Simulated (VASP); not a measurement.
Crystal: AlInAs2.

```
CELL_PARAMETERS angstrom
4.20421 0.00000 0.00000
0.00000 4.20421 0.00000
0.00000 0.00000 5.94835
ATOMIC_POSITIONS crystal
Al 0.00000 0.00000 0.00000
As 0.00000 0.50000 0.22806
As 0.50000 0.00000 0.77194
In 0.50000 0.50000 0.50000
```

| Item | Value |
| --- | --- |
| Program | VASP 6.6.1 |
| Task | relaxation of cell and atoms |
| Functional | r2SCAN |
| Potentials or basis | VASP PAW PBE potentials, release 64 (Al, As, In_d) |
| Cutoff | 600 eV |
| k mesh | 6 × 6 × 4 |
| Occupations | fermi-dirac, width 0.02 eV |
| Spin | no spin polarisation |

At the start: pressure -2.0 GPa; volume 26.28 Å³/atom.

Question: Where does the relaxation end?

Answer: Over 3 steps the energy falls by 5.1 meV/atom and the volume is 25.47 Å³/atom (-3.1 %); space group P-4m2 (No. 115, to 0.05 Å).

The path:
```tsv
step	energy change (eV)	largest force (eV/Å)	pressure (GPa)	volume (Å³)
1	0.0000	0.0400	-1.96	105.14
2	-0.0153	0.0150	1.10	100.32
3	-0.0205	0.0046	0.01	101.89
```

Final structure:
```
Al As In
1.0
     4.16017    0.00000    0.00000
     0.00000    4.16017    0.00000
     0.00000    0.00000    5.88723
Al As In
1 2 1
Direct
  0.00000 0.00000 0.00000
  0.00000 0.50000 0.22827
  0.50000 0.00000 0.77173
  0.50000 0.50000 0.50000
```

Caveat: the PAW data sets were made with another functional, which shifts forces and pressure a little.

Time and hardware: the r2SCAN cell relaxation behind this (4 atoms in its input) needed 3.7 min of wall time on one MPI rank of Intel Xeon 6975P-C (Granite Rapids). The command was `mpirun -np 1 vasp_std > vasp.out`. The host was shared, so the time is rough.
